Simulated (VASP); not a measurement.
**WC: relaxation of cell and atoms with PBEsol**

WC:

```xyz
2
Lattice="2.8988 0.0000 0.0000 -1.4494 2.5104 0.0000 0.0000 0.0000 2.8273" Properties=species:S:1:pos:R:3 pbc="T T T"
W     0.0000    0.0000    0.0000
C     1.4494    0.8368    1.4136
```

```
Program                : VASP 6.6.1
Task                   : relaxation of cell and atoms
Functional             : PBEsol
Potentials or basis    : VASP PAW PBE potentials, release 64 (W_sv, C)
Cutoff                 : 600 eV
k mesh                 : 18 × 18 × 16
Occupations            : fermi-dirac, width 0.08 eV
Spin                   : no spin polarisation
Target pressure        : 1 GPa
Dipole correction      : no
Further INCAR settings : ALGO = Normal; EDIFF = 1e-07; IBRION = 2; EDIFFG = -0.002; NSW = 100; ISIF = 3
```

* Relaxed volume: 10.29 Å³/atom
* Relaxed cell: a = 2.899 Å, b = 2.899 Å, c = 2.828 Å, α = 90.00°, β = 90.00°, γ = 120.00°
* Space group after relaxing (to 0.1 Å): P-6m2 (No. 187)
* Energy change on relaxing (the run minimises the enthalpy): -0.0 meV/atom
* Ionic steps: 5
* Pressure after relaxing: 1.0 GPa
* Band gap on the k mesh: zero (bands 9 and 10 overlap by 1.24 eV)

Final structure:
```
W C
1.0
     2.89886    0.00000    0.00000
    -1.44943    2.51049    0.00000
     0.00000    0.00000    2.82849
W C
1 1
Direct
  0.00000 0.00000 0.00000
  0.66667 0.33333 0.50000
```

Levels at points of the mesh, in eV from the Fermi level:
```tsv
k point	band 6	band 7	band 8	band 9	band 10	band 11	band 12	band 13
(0.00, 0.00, 0.00)	-4.38	-3.37	-3.37	0.11	3.26	3.26	5.69	5.69
(0.50, 0.00, 0.00)	-7.08	-3.65	-3.63	-0.45	2.35	4.58	4.95	6.91
(0.00, 0.00, 0.50)	-8.73	-2.04	-2.04	-0.61	-0.61	3.72	4.54	4.54
(0.50, 0.00, 0.50)	-6.52	-4.37	-4.20	0.30	4.49	5.38	6.73	9.30
```

Wall time 2.7 min on 1 thread of AMD EPYC 7R13 Processor (Zen 3) (shared host), peak memory 0.22 GiB.

Caveat: the cell is relaxed towards a set pressure, so the run minimises the enthalpy, not the energy; the PAW data sets were made with another functional, which shifts forces and pressure a little; spin-orbit coupling is left out, which moves the levels of the heavy elements.
